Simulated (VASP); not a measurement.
A run of VASP 6.6.1:

INCAR

```
SYSTEM = Zn32S31
PREC = Accurate
ENCUT = 400
EDIFF = 1E-6
ISMEAR = -1
SIGMA = 0.05
LREAL = Auto
LASPH = .True.
NELM = 120
ALGO = Normal
ISIF = 2
LWAVE = .False.
LCHARG = .False.
GGA = PS
NBANDS = 322
NELECT = 569.0
ISYM = 0
GGA_COMPAT = .False.
```

File KPOINTS:

```
Automatic mesh
0
Gamma
  1 1 1
  0.25 0.25 0.25
```

File POSCAR:

```
Zn32S31
1.0
   10.7125360000      0.0000000000      0.0000000000
    0.0000000000     10.7125360000      0.0000000000
    0.0000000000      0.0000000000     10.7125360000
Zn S
32 31
Direct
    0.0003140000      0.0003580000      0.0006610000
    0.0004110000      0.0004120000      0.4996310000
    0.0005030000      0.4990770000      0.0005990000
    0.0011540000      0.5000830000      0.5005400000
    0.4993100000      0.0005190000      0.0009170000
    0.5001170000      0.0014250000      0.5008350000
    0.5004340000      0.5003170000      0.0017390000
    0.4897140000      0.4893220000      0.4898180000
    0.2497980000      0.2497500000      0.0004430000
    0.2491500000      0.2494810000      0.4993430000
    0.2496240000      0.7507130000      0.0008960000
    0.2486180000      0.7496940000      0.5006990000
    0.7503950000      0.2499500000      0.0005690000
    0.7500150000      0.2485310000      0.5006730000
    0.7500830000      0.7503030000      0.0019010000
    0.7591290000      0.7587060000      0.4914000000
    0.2497330000      0.0001760000      0.2500970000
    0.2497090000      0.0006500000      0.7509200000
    0.2494740000      0.4990450000      0.2495270000
    0.2487120000      0.5002270000      0.7499740000
    0.7505250000      0.0002770000      0.2502020000
    0.7501200000      0.0014890000      0.7504620000
    0.7499060000      0.5001890000      0.2490600000
    0.7583670000      0.4918670000      0.7586000000
    0.0000750000      0.2497400000      0.2499720000
    0.0002580000      0.2498360000      0.7506170000
    0.0006170000      0.7504240000      0.2498990000
    0.0014160000      0.7500300000      0.7503660000
    0.4989800000      0.2491160000      0.2495390000
    0.5006810000      0.2488080000      0.7501490000
    0.5004400000      0.7498010000      0.2492030000
    0.4908110000      0.7592760000      0.7598900000
    0.1249620000      0.1248730000      0.1252000000
    0.1248160000      0.1248340000      0.6253140000
    0.1248460000      0.6248450000      0.1250090000
    0.1247010000      0.6247400000      0.6251840000
    0.6252110000      0.1247920000      0.1251840000
    0.6249940000      0.1246910000      0.6252130000
    0.6250150000      0.6249190000      0.1252520000
    0.3750440000      0.3748220000      0.1248870000
    0.3749450000      0.3747600000      0.6265590000
    0.3750420000      0.8745790000      0.1253700000
    0.3751510000      0.8743610000      0.6238630000
    0.8746500000      0.3749480000      0.1251410000
    0.8742370000      0.3752280000      0.6238140000
    0.8750030000      0.8749110000      0.1254350000
    0.8746080000      0.8745560000      0.6268100000
    0.3748250000      0.1246280000      0.3753510000
    0.3751470000      0.1249600000      0.8749830000
    0.3749500000      0.6262300000      0.3753110000
    0.3750930000      0.6232910000      0.8748280000
    0.8747310000      0.1248250000      0.3752720000
    0.8748800000      0.1251280000      0.8752480000
    0.8745210000      0.6233040000      0.3754350000
    0.8745600000      0.6265490000      0.8749700000
    0.1245570000      0.3749570000      0.3750650000
    0.1249510000      0.3748220000      0.8748720000
    0.1249050000      0.8745830000      0.3753290000
    0.1249530000      0.8749100000      0.8751270000
    0.6262680000      0.3745730000      0.3750660000
    0.6235380000      0.3755090000      0.8745820000
    0.6234910000      0.8744220000      0.3758510000
    0.6266060000      0.8747080000      0.8751100000
```

Potentials or basis: VASP PAW PBE potentials, release 64 (Zn, S).

The run is started by

```console
$ cat potpaw_PBE.64/Zn/POTCAR potpaw_PBE.64/S/POTCAR > POTCAR
$ mpirun -np 1 vasp_std > vasp.out
```

Hardware: 1 thread of Intel Xeon 8259CL, on a shared host.

Q: How long does it take, and how much memory?

A: It took 2.1 h on 1 thread of Intel Xeon 8259CL (shared host), peak memory 1.1 GiB. Counts: scf iterations 25, k points 4.
